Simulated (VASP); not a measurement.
# Ca7F16 (a cell with a defect) in VASP: relaxation of the atoms with PBEsol

Aim: the relaxation of the atoms of Ca7F16 (a cell with a defect) with PBEsol.

All numbers are computed with VASP 6.6.1; they aren't measurements. Logs are shortened: lines on timing, memory, paths and dates and some standing lists are left out, and cuts for length are marked.

## (1) The cell of the first run

The cell holds a defect, 23 atoms: a = 7.445 Å, b = 7.445 Å, c = 7.445 Å, α = 60.00°, β = 60.00°, γ = 60.00°.

## (2) Relaxation of the atoms, PBEsol

INCAR reads:

```
SYSTEM = Ca7F16
ALGO = Normal
EDIFF = 1E-7
EDIFFG = -0.03
ENCUT = 520
GGA = PS
GGA_COMPAT = .False.
IBRION = 2
ISIF = 2
ISMEAR = 0
KPAR = 2
LASPH = .True.
LCHARG = .False.
LREAL = .False.
LWAVE = .False.
NCORE = 2
NELM = 120
NELMIN = 4
NSW = 80
PREC = Accurate
SIGMA = 0.05
```

KPOINTS reads:

```
k-points
0
Gamma
  2 2 2
  0 0 0
```

POSCAR reads:

```
Ca7F16
1.0
    0.0000000000      5.2645000000      5.2645000000
    5.2645000000      0.0000000000      5.2645000000
    5.2645000000      5.2645000000      0.0000000000
Ca F
7 16
Direct
    0.0023358000      0.0035708000     -0.0006317000
   -0.0008486000      0.0061081000      0.4950569000
    0.0053033000      0.4984714000     -0.0005682000
    0.0103926000      0.5002825000      0.4925172000
    0.5026348000     -0.0051733000     -0.0030579000
    0.4979728000      0.0042583000      0.4990108000
    0.4999262000      0.4921058000      0.5043485000
    0.1258788000      0.1249424000      0.1172751000
    0.3781343000      0.3699125000      0.3726078000
    0.1167821000      0.1297001000      0.6244725000
    0.3769932000      0.3796863000      0.8725649000
    0.1368983000      0.6228215000      0.1195081000
    0.3735602000      0.8803282000      0.3776623000
    0.1273502000      0.6238765000      0.6269955000
    0.3698332000      0.8671676000      0.8869863000
    0.6202370000      0.1223069000      0.1351649000
    0.8779302000      0.3692329000      0.3747121000
    0.6276748000      0.1268411000      0.6231051000
    0.8783749000      0.3716331000      0.8755731000
    0.6318695000      0.6219102000      0.1222553000
    0.8653887000      0.8775954000      0.3755877000
    0.6188149000      0.6182977000      0.6357599000
    0.8655505000      0.8702867000      0.8775983000
```

Potentials or basis: VASP PAW PBE potentials, release 64 (Ca_sv, F).

Launch:

```console
$ cat potpaw_PBE.64/Ca_sv/POTCAR potpaw_PBE.64/F/POTCAR > POTCAR
$ mpirun -np 4 vasp_std > vasp.out
```

OUTCAR:

```text
SYSTEM = Ca7F16
   EDIFF = 1E-7
   EDIFFG = -0.03
   ENCUT = 520
   GGA = PS
   IBRION = 2
   ISIF = 2
   ISMEAR = 0
   LASPH = .True.
   LREAL = .False.
   NELM = 120
   NELMIN = 4
   NSW = 80
   PREC = Accurate

 ion  position               nearest neighbor table
   1  0.002  0.004  0.999-   8 2.21  15 2.24  19 2.24  10 2.28  21 2.29  12 2.32  16 2.32  23 2.38

   2  0.999  0.006  0.495-  17 2.21  10 2.25  18 2.26  13 2.28   8 2.30  21 2.32  14 2.32  23 2.33

   3  0.005  0.498  0.999-  11 2.26  23 2.26  14 2.26  20 2.27   8 2.27  17 2.28  12 2.29  19 2.30

   4  0.010  0.500  0.493-   9 2.24  10 2.26  12 2.27  14 2.28  21 2.30  17 2.32  19 2.33  22 2.38

   5  0.503  0.995  0.997-  23 2.21  15 2.25  20 2.27  18 2.27   8 2.29  13 2.32  16 2.33  11 2.34

   6  0.498  0.004  0.499-  16 2.21   9 2.22  21 2.23  13 2.25  18 2.29  10 2.32  22 2.35  15 2.36

   7  0.500  0.492  0.504-  18 2.22  11 2.24  14 2.27   9 2.28  22 2.29  17 2.30  20 2.32  13 2.36

   8  0.126  0.125  0.117-   1 2.21   3 2.27   5 2.29   2 2.30
   9  0.378  0.370  0.373-   6 2.22   4 2.24   7 2.28
  10  0.117  0.130  0.624-   2 2.25   4 2.26   1 2.28   6 2.32
  11  0.377  0.380  0.873-   7 2.24   3 2.26   5 2.34
  12  0.137  0.623  0.120-   4 2.27   3 2.29   1 2.32
  13  0.374  0.880  0.378-   6 2.25   2 2.28   5 2.32   7 2.36
  14  0.127  0.624  0.627-   3 2.26   7 2.27   4 2.28   2 2.32
  15  0.370  0.867  0.887-   1 2.24   5 2.25   6 2.36
  16  0.620  0.122  0.135-   6 2.21   1 2.32   5 2.33
  17  0.878  0.369  0.375-   2 2.21   3 2.28   7 2.30   4 2.32
  18  0.628  0.127  0.623-   7 2.22   2 2.26   5 2.27   6 2.29
  19  0.878  0.372  0.876-   1 2.24   3 2.30   4 2.33
  20  0.632  0.622  0.122-   5 2.27   3 2.27   7 2.32
  21  0.865  0.878  0.376-   6 2.23   1 2.29   4 2.30   2 2.32
  22  0.619  0.618  0.636-   7 2.29   6 2.35   4 2.38
  23  0.866  0.870  0.878-   5 2.21   3 2.26   2 2.33   1 2.38

  LATTYP: Found a face centered cubic cell.
 ALAT       =    10.5290000000

  Lattice vectors:

 A1 = (   0.0000000000,   5.2645000000,   5.2645000000)
 A2 = (   5.2645000000,   0.0000000000,   5.2645000000)
 A3 = (   5.2645000000,   5.2645000000,   0.0000000000)

Analysis of symmetry for initial positions (statically):
=====================================================================
 Subroutine PRICEL returns:
 Original cell was already a primitive cell.

 Routine SETGRP: Setting up the symmetry group for a
 face centered cubic supercell.

 Subroutine GETGRP returns: Found  1 space group operations
 (whereof  1 operations were pure point group operations)
 out of a pool of 48 trial point group operations.

The static configuration has the point symmetry C_1 .

Analysis of symmetry for dynamics (positions and initial velocities):
=====================================================================
 Subroutine PRICEL returns:
 Original cell was already a primitive cell.

 Routine SETGRP: Setting up the symmetry group for a
 face centered cubic supercell.

 Subroutine GETGRP returns: Found  1 space group operations
 (whereof  1 operations were pure point group operations)
 out of a pool of 48 trial point group operations.

The dynamic configuration has the point symmetry C_1 .

 Subroutine INISYM returns: Found  1 space group operations
 (whereof  1 operations are pure point group operations),
 and found     1 'primitive' translations

----------------------------------------------------------------------------------------

                                     Primitive cell

  volume of cell :     291.8108

  direct lattice vectors                    reciprocal lattice vectors
     0.000000000  5.264500000  5.264500000    -0.094975781  0.094975781  0.094975781
     5.264500000  0.000000000  5.264500000     0.094975781 -0.094975781  0.094975781
     5.264500000  5.264500000  0.000000000     0.094975781  0.094975781 -0.094975781

  length of vectors
     7.445127299  7.445127299  7.445127299     0.164502878  0.164502878  0.164502878

  position of ions in fractional coordinates (direct lattice)
     0.002335800  0.003570800  0.999368300
     0.999151400  0.006108100  0.495056900
     0.005303300  0.498471400  0.999431800
     0.010392600  0.500282500  0.492517200
     0.502634800  0.994826700  0.996942100
     0.497972800  0.004258300  0.499010800
[... 15 lines left out ...]
     0.618814900  0.618297700  0.635759900
     0.865550500  0.870286700  0.877598300

  ion indices of the primitive-cell ions
   primitive index   ion index
                 1           1
                 2           2
                 3           3
                 4           4
                 5           5
                 6           6
[... 15 lines left out ...]
                22          22
                23          23

----------------------------------------------------------------------------------------

 KPOINTS: k-points

Automatic generation of k-mesh.
 Grid dimensions read from file:
 generate k-points for:    2    2    2

 Generating k-lattice:

  Cartesian coordinates                     Fractional coordinates (reciprocal lattice)
    -0.047487891  0.047487891  0.047487891     0.500000000  0.000000000  0.000000000
     0.047487891 -0.047487891  0.047487891     0.000000000  0.500000000  0.000000000
     0.047487891  0.047487891 -0.047487891     0.000000000  0.000000000  0.500000000

  Length of vectors
     0.082251439  0.082251439  0.082251439

  Shift w.r.t. Gamma in fractional coordinates (k-lattice)
     0.000000000  0.000000000  0.000000000

 Subroutine IBZKPT returns following result:
 ===========================================

 Found      8 irreducible k-points:

 Following reciprocal coordinates:
            Coordinates               Weight
  0.000000  0.000000  0.000000      1.000000
  0.500000  0.000000  0.000000      1.000000
  0.000000  0.500000  0.000000      1.000000
  0.000000  0.000000  0.500000      1.000000
  0.500000  0.500000  0.500000      1.000000
  0.500000  0.500000  0.000000      1.000000
  0.000000  0.500000  0.500000      1.000000
  0.500000  0.000000  0.500000      1.000000
   k-points           NKPTS =      8   k-points in BZ     NKDIM =      8   number of bands    NBANDS=    109
   number of dos      NEDOS =    301   number of ions     NIONS =     23
   total plane-waves  NPLWV = 175616
   dimension x,y,z NGX =    56 NGY =   56 NGZ =   56
   dimension x,y,z NGXF=   112 NGYF=  112 NGZF=  112
   ions per type =               7  16
   NGX,Y,Z   is equivalent  to a cutoff of  12.50, 12.50, 12.50 a.u.
   NGXF,Y,Z  is equivalent  to a cutoff of  25.01, 25.01, 25.01 a.u.
 SYSTEM =  Ca7F16
   PREC   = accura    normal or accurate (medium, high low for compatibility)
   ISTART =      0    job   : 0-new  1-cont  2-samecut
   ICHARG =      2    charge: 1-file 2-atom 10-const
   ISPIN  =      1    spin polarized calculation?
   LNONCOLLINEAR =      F non collinear calculations
   LSORBIT =      F    spin-orbit coupling
   LASPH  =      T    aspherical Exc in radial PAW
   ENCUT  =  520.0 eV  38.22 Ry    6.18 a.u.  13.84 13.84 13.84*2*pi/ulx,y,z
   NELM   =    120;   NELMIN=  4; NELMDL= -5     # of ELM steps
   EDIFF  = 0.1E-06   stopping-criterion for ELM
   LREAL  =      F    real-space projection
   EDIFFG = -.3E-01   stopping-criterion for IOM
   NSW    =     80    number of steps for IOM
   IBRION =      2    ionic relax: 0-MD 1-quasi-New 2-CG
   NFREE  =      1    steps in history (QN), initial steepest desc. (CG)
   ISIF   =      2    stress and relaxation
   ISYM   =      2    0-nonsym 1-usesym 2-fastsym
   POTIM  = 0.5000    time-step for ionic-motion
   TEBEG  =    0.0;   TEEND  =   0.0 temperature during run
   PSTRESS=    0.0 pullay stress
   NELECT =     182.0000    total number of electrons
   NUPDOWN=      -1.0000    fix difference up-down
   EMIN   =  10.00;   EMAX   =-10.00  energy-range for DOS
   EFERMI =   0.00;   METHOD = LEGACY
   ISMEAR =     0;   SIGMA  =   0.05  broadening in eV -4-tet -1-fermi 0-gaus
   EFERMI_NEDOS =   21; number of points for ismear=-14 and -15
   IALGO  =     38    algorithm
   IMIX   =      4    mixing-type and parameters
     AMIX     =   0.40;   BMIX     =  1.00
     AMIX_MAG =   1.60;   BMIX_MAG =  1.00
  volume/ion in A,a.u.               =      12.69        85.62
  Fermi-wavevector in a.u.,A,eV,Ry     =   1.398722  2.643202 26.618765  1.956424
  Thomas-Fermi vector in A             =   2.521852
   LORBIT       =      0    0 simple, 1 ext, 2 COOP (PROOUT), +10 PAW based schemes
   GGA     = PS    functional components
   LHFCALC =     F    Hartree Fock is set to
   AEXX    =    0.0000 exact exchange contribution
   IVDW    =     0    specifies the selected vdW correction
   LEPSILON=     F    determine dielectric tensor
   LRPA    =     F    only Hartree local field effects (RPA)
 conjugate gradient relaxation of ions
 non-spin polarized calculation
 Gauss-broadening in eV      SIGMA  =   0.05
  energy-cutoff  :      520.00
  volume of cell :      291.81
 maximum number of plane-waves:      7880
 NGX is ok and might be reduce to    56

--------------------------------------- Ionic step        1  -------------------------------------------

 number of electron     181.9999987 magnetization

 Free energy of the ion-electron system (eV)
  ---------------------------------------------------
  ext. energy  EPLUGINS =         0.00000000
  ---------------------------------------------------
  free energy    TOTEN  =      -125.85934104 eV

  energy without entropy =     -125.82793789  energy(sigma->0) =     -125.84363947

------------------------ aborting loop because EDIFF is reached ----------------------------------------

  FORCE on cell =-STRESS in cart. coord.  units (eV):
  Direction    XX          YY          ZZ          XY          YZ          ZX
  --------------------------------------------------------------------------------------
  -------------------------------------------------------------------------------------
  Total       13.9131606     14.2909677     13.5673696     -0.8243816      0.1903592     -0.0114171
  in kB       76.3897333     78.4640707     74.4911798     -4.5262391      1.0451606     -0.0626851
  external PRESSURE =      76.4483280 kB  Pullay stress =       0.0000000 kB
[... 384 lines left out ...]
  energy  without entropy=     -126.1484861739  energy(sigma->0) =     -126.16378241

--------------------------------------- Ionic step        8  -------------------------------------------

 number of electron     182.0000027 magnetization

 Free energy of the ion-electron system (eV)
  ---------------------------------------------------
  ext. energy  EPLUGINS =         0.00000000
  ---------------------------------------------------
  free energy    TOTEN  =      -126.18048456 eV

  energy without entropy =     -126.14990360  energy(sigma->0) =     -126.16519408

 E-fermi :  -1.2894     XC(G=0): -10.0857

 val. band max:       -1.2923854988   @ k =   0.5000   0.0000   0.5000
 cond. band min:      -1.2802490975   @ k =   0.0000   0.0000   0.0000
 fundamental gap:      0.0121364013
 Fermi energy:        -1.2893815334

 k-point     1 :       0.0000    0.0000    0.0000
  band No.  band energies     occupation
      1     -36.6385      2.00000
      2     -36.4782      2.00000
      3     -36.4396      2.00000
      4     -36.4385      2.00000
      5     -36.4366      2.00000
      6     -36.4171      2.00000
[... 837 lines left out ...]
    102       8.6768      0.00000
    103       8.6995      0.00000
 [bands above 103 left out]

------------------------ aborting loop because EDIFF is reached ----------------------------------------

  FORCE on cell =-STRESS in cart. coord.  units (eV):
  Direction    XX          YY          ZZ          XY          YZ          ZX
  --------------------------------------------------------------------------------------
  -------------------------------------------------------------------------------------
  Total       15.7243665     15.7157501     15.7333321     -0.0134873      0.0035770      0.0084483
  in kB       86.3340978     86.2867894     86.3833231     -0.0740517      0.0196392      0.0463850
  external PRESSURE =      86.3347368 kB  Pullay stress =       0.0000000 kB
[... 38 lines left out ...]
  FREE ENERGIE OF THE ION-ELECTRON SYSTEM (eV)
  ---------------------------------------------------
  free  energy   TOTEN  =      -126.1804845558 eV

  energy  without entropy=     -126.1499036024  energy(sigma->0) =     -126.16519408

 reached required accuracy - stopping structural energy minimisation
```

It took 24 min on 4 MPI ranks of Oxide Virtual Turin-like, shared host; peak memory 0.33 GiB.

Results:

```
Free energy                  : -126.1805 eV
Energy gained by relaxing    : 14.0 meV/atom
Ionic steps                  : 8
Pressure after relaxing      : 8.6 GPa
Largest force after relaxing : 0.026 eV/Å
Band gap on the k mesh       : zero (bands 91 and 92 overlap by 0.12 eV)
```

Forces in eV/Å, atoms in the order of the input:
```
Ca  -0.002  0.013  0.001
Ca   0.000  0.006 -0.003
Ca   0.007 -0.001 -0.023
Ca   0.001 -0.002 -0.017
Ca   0.005 -0.012  0.011
Ca   0.004  0.007  0.007
Ca  -0.008 -0.008 -0.012
F   -0.003  0.001  0.011
F   -0.002 -0.002  0.013
F    0.008 -0.001  0.011
F    0.004 -0.012 -0.003
F    0.010 -0.001 -0.009
F   -0.008  0.003  0.014
F    0.011  0.012 -0.020
F   -0.012 -0.009  0.019
F   -0.014 -0.004  0.017
F    0.004  0.012 -0.015
F   -0.006  0.008  0.007
F   -0.001 -0.004 -0.009
F    0.001 -0.004 -0.014
F   -0.004  0.010  0.017
F   -0.012 -0.011  0.004
F    0.016 -0.001 -0.006
```

Step by step:
| step | energy change (eV) | largest force (eV/Å) | pressure (GPa) |
| --- | --- | --- | --- |
| 1 | 0.0000 | 0.8025 | 7.64 |
| 2 | -0.1941 | 0.3916 | 7.59 |
| 3 | -0.2561 | 0.3019 | 7.77 |
| 4 | -0.2878 | 0.1920 | 7.99 |
| 5 | -0.3107 | 0.1458 | 8.41 |
| 6 | -0.3188 | 0.0520 | 8.54 |
| 7 | -0.3197 | 0.0544 | 8.60 |
| 8 | -0.3211 | 0.0255 | 8.63 |

Final structure:
```
Ca F
1.0
     0.00000    5.26450    5.26450
     5.26450    0.00000    5.26450
     5.26450    5.26450    0.00000
Ca F
7 16
Direct
  0.99812 0.00073 0.00025
  0.99969 0.99963 0.49961
  0.00247 0.49957 0.99859
  0.00143 0.49952 0.49903
  0.50016 0.99769 0.00102
  0.49911 0.99786 0.50195
  0.50152 0.49857 0.49993
  0.12400 0.12343 0.12761
  0.37274 0.36982 0.38521
  0.12360 0.12329 0.62450
  0.37389 0.36983 0.87196
  0.11720 0.62819 0.12700
  0.37226 0.87416 0.37684
  0.12578 0.62717 0.62266
  0.37038 0.88264 0.87409
  0.62654 0.11419 0.13003
  0.87718 0.37239 0.37463
  0.62719 0.12269 0.62495
  0.88560 0.37214 0.87102
  0.63022 0.62652 0.12796
  0.87479 0.87505 0.37625
  0.62882 0.62597 0.61736
  0.87630 0.87510 0.87204
```

Caveat: the k points lie up to 0.52 Å⁻¹ apart; the PAW data sets were made with another functional, which shifts forces and pressure a little.
